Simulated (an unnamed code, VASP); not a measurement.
**Ir in VASP and in the unnamed code**

Contents of INCAR:

```
ALGO = Normal
EDIFF = 1E-6
ENCUT = 560
GGA_COMPAT = F
ISIF = 2
ISMEAR = 0
LASPH = T
LCHARG = F
LREAL = F
LWAVE = F
NBANDS = 14
NELM = 120
PREC = Accurate
SIGMA = 0.15
```

The input KPOINTS:

```
k-points
0
Gamma
  22 22 22
```

POSCAR

```
Ir
1.0
    0.0000000000      2.0583851465      1.6327110982
    2.0583851465      0.0000000000      1.6327110982
    2.0583851465      2.0583851465      0.0000000000
Ir
1
Direct
    0.0000000000      0.0000000000      0.0000000000
```

Input for the unnamed code:

```yaml
crystal:
  lattice:
    - [0.0, 2.0583851465, 1.6327110982]
    - [2.0583851465, 0.0, 1.6327110982]
    - [2.0583851465, 2.0583851465, 0.0]
  atoms:
    - { symbol: Ir, position: [0.0, 0.0, 0.0] }
basis:
  ecutwfc: 420
kpoints:
  mp_grid: { grid: [22, 22, 22] }
hamiltonian:
  xc: lda
  pseudopotentials: { kind: paw, paw: { folder: soft_1 } }
scf:
  occupations: { method: gaussian, width: 0.15 }
output:
  forces: true
  stress: true
  eigenvalues: true
```

Alike in both runs: task single point; functional LDA; k mesh 22 × 22 × 22; occupations gaussian, width 0.15 eV; no spin polarisation.

|  | VASP | unnamed code |
| --- | --- | --- |
| version | VASP 6.6.1 | unnamed code |
| potentials or method | VASP PAW LDA potentials, release 64 (Ir_sv_GW) | scalar-relativistic, plane waves, PAW |
| plane-wave cutoff (eV) | 560 | 420 |
| valence electrons in the cell | 17 | 17 |

The unnamed code gave:

| Property | Result |
| --- | --- |
| gap on the k mesh at the Fermi level (eV) | none |
| pressure (GPa) | 9.2 |
| traceless stress, the component that is largest in VASP (GPa) | 36.02 |

What did VASP give for the same quantities?

gap on the k mesh at the Fermi level (eV): none; pressure (GPa): 8.8; traceless stress, the component that is largest in VASP (GPa): 35.76.

The unnamed code warns that its potentials were made for another functional, while VASP's fit it. LDA's correlation is that of Perdew and Zunger in VASP and of Perdew and Wang (1992) in the unnamed code. A gap of «none» marks a metal or a gap that the smearing closes.

Neither program's run includes spin-orbit coupling.

Run times:

- unnamed code: 8.2 s of wall time on 1 thread of an Intel Xeon Platinum 8223CL (Skylake/Cascade Lake), started by `dft run input.yaml --threads 1 --pin off --max-ram 2048MiB --backend cpu --events-out ev --progress --plain --runs-dir out`.

Each run was timed once on a host shared with other jobs, which can slow it. A run may also have computed things that aren't shown. The unnamed code was a development build.
